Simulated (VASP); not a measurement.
Here is a VASP 6.6.1 calculation.

The input POSCAR:

```
S
1.0
    5.3612126934      3.0952975917      1.3949463270
   -5.3612126934      3.0952975917      1.3949463270
    0.0000000000     -6.1905951835      1.3949463269
S
6
Direct
    0.2312558031      0.1272243028      0.8779681836
    0.8785414609      0.2295649701      0.1524388430
    0.1403205523      0.9256092995      0.2499236434
    0.7013025739      0.8128495380      0.0538745267
    0.0764538567      0.7299651424      0.8473105785
    0.8952057787      0.1439623137      0.8047501647
```

Contents of INCAR.step1:

```
PREC = Accurate
ENCUT = 520
ISMEAR = -1
SIGMA = 0.039
LREAL = False
LASPH = True
NELM = 60
NBANDS = 27
GGA = PE
ALGO = Normal
EDIFF = 1E-4
LWAVE = True
LCHARG = False
```

Contents of INCAR.step2:

```
PREC = Accurate
ENCUT = 520
EDIFF = 1E-7
ISMEAR = -1
SIGMA = 0.039
LREAL = False
LASPH = True
NELM = 60
ALGO = Normal
ISIF = 2
LWAVE = False
LCHARG = False
METAGGA = R2SCAN
LMIXTAU = True
NBANDS = 27
ISTART = 1
```

File KPOINTS:

```
regular mesh
0
Gamma
  4 4 4
```

Potentials or basis: VASP PAW PBE potentials, release 64 (S).

Launch:

```console
$ cat potpaw_PBE.64/S/POTCAR > POTCAR
$ cp INCAR.step1 INCAR
$ mpirun -np 1 vasp_std > vasp.out
$ cp INCAR.step2 INCAR
$ mpirun -np 1 vasp_std > vasp.out
```

Problem. What does it give for the band gap on the k mesh?

Solution. 1.58 eV.

Problem. What does it give for the pressure?

Solution. 0.1 GPa.

Stress tensor (GPa, compression positive):
```
 0.19 -1.29  0.40
-1.29 -1.12 -0.48
 0.40 -0.48  1.28
```

Caveat: the atoms stand as in a frame of molecular dynamics; the PAW data sets were made with another functional, which shifts forces and pressure a little. A k mesh can miss the band edges.

Timing: the r2SCAN single point behind this (6 atoms in its input) took 5.6 min of wall time on one MPI rank of Intel Xeon 6975P-C (Granite Rapids). The host was shared with other jobs.
